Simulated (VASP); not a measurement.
Wanted: the native input for a VASP 6.6.1 run.

| Property | Result |
| --- | --- |
| Task | relaxation of the atoms |
| Functional | PBEsol |
| Potentials or basis | VASP PAW PBE potentials, release 64 (Sc_sv, H) |
| Cutoff | 520 eV |
| k mesh | 9 × 9 × 1 |
| Occupations | gaussian, width 0.1 eV |
| Spin | no spin polarisation |
| Dipole correction | yes |
| Atoms held fixed (from 0) | [0] |
| Further INCAR settings | ALGO = Fast; EDIFF = 1e-06; IBRION = 2; EDIFFG = -0.03; NSW = 90 |

The structure of Sc3H lies in POSCAR:

```
Sc3H
1.0
    3.2186815821      0.0000000000      0.0000000000
   -1.6093407911      2.7874600168      0.0000000000
    0.0000000000      0.0000000000     24.2560850138
Sc H
3 1
Selective dynamics
Direct
    0.6666666667      0.3333333333      0.3504275317  F F F
    0.3333333333      0.6666666667      0.4557152779  T T T
    0.0000000000      0.0000000000      0.5608268436  T T T
    0.0000000000      0.0000000000      0.6441049159  T T T
```

These files were run (other wordings do the same):

INCAR

```
SYSTEM = Sc3H
PREC = Accurate ; ENCUT = 520
EDIFF = 1E-6 ; ISMEAR = 0
SIGMA = 0.1 ; LREAL = .False.
LASPH = .True. ; NELM = 80
ALGO = Fast ; ISIF = 2
LWAVE = .False. ; LCHARG = .False.
LDIPOL = .True. ; IDIPOL = 3
DIPOL = 0.5 0.5 0.503 ; GGA = PS
IBRION = 2 ; NSW = 90
EDIFFG = -0.03
```

KPOINTS

```
Automatic mesh
0
Gamma
  9 9 1
  0 0 0
```

Potentials or basis: VASP PAW PBE potentials, release 64 (Sc_sv, H).

The run is started by

```sh
$ cat potpaw_PBE.64/Sc_sv/POTCAR potpaw_PBE.64/H/POTCAR > POTCAR
$ mpirun -np 1 vasp_std > vasp.out
```

Results of the run:

```yaml
Energy_gained_by_relaxing: 23.2 meV/atom
Ionic_steps: 14
Band_gap_on_the_k_mesh: zero (bands 17 and 18 overlap by 0.20 eV)
```

Run time: 16 min on 1 thread of Oxide Virtual Turin-like Processor, on a shared host, peak memory 0.3 GiB.
